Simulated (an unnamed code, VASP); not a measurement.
# MgSe in VASP and in the unnamed code

```xyz
2
Lattice="0.0000 2.8397 2.8397 2.8397 0.0000 2.8397 2.8397 2.8397 0.0000" Properties=species:S:1:pos:R:3 pbc="T T T"
Mg    0.0000    0.0000    0.0000
Se    2.8397    2.8397    2.8397
```

Alike in both runs: task single point; functional PBE; k mesh 8 × 8 × 8; occupations gaussian, width 0.02 eV; no spin polarisation.

```csv
,VASP,unnamed code
version,VASP 6.6.1,unnamed code
potentials or method,"VASP PAW PBE potentials, release 64 (Mg, Se), cutoff 600 eV","scalar-relativistic, plane waves, PAW"
valence electrons in the cell,8,26
```

The unnamed code gave:

| Property | Result |
| --- | --- |
| gap on the k mesh at the Fermi level (eV) | 1.61 |
| least direct gap on the mesh (eV) | 1.85 |
| pressure (GPa) | -4.6 |

**Question.** What did VASP give for the same quantities?

**Answer.** gap on the k mesh at the Fermi level (eV): 1.59; least direct gap on the mesh (eV): 1.84; pressure (GPa): -4.7.

VASP's potentials hold 8 valence electrons a cell and the unnamed code's 26, so a difference there can come from the potentials and not from the codes.

How long it took:

- unnamed code: 3.5 s of wall time on 1 thread (processor not recorded), started by `dft run input.yaml --threads 1 --pin off --max-ram 1331MiB --backend cpu --events-out ev --progress --plain --runs-dir out`.

Each run was timed once on a host shared with other jobs, which can slow it. A run may also have computed things that aren't shown. The unnamed code was a development build.
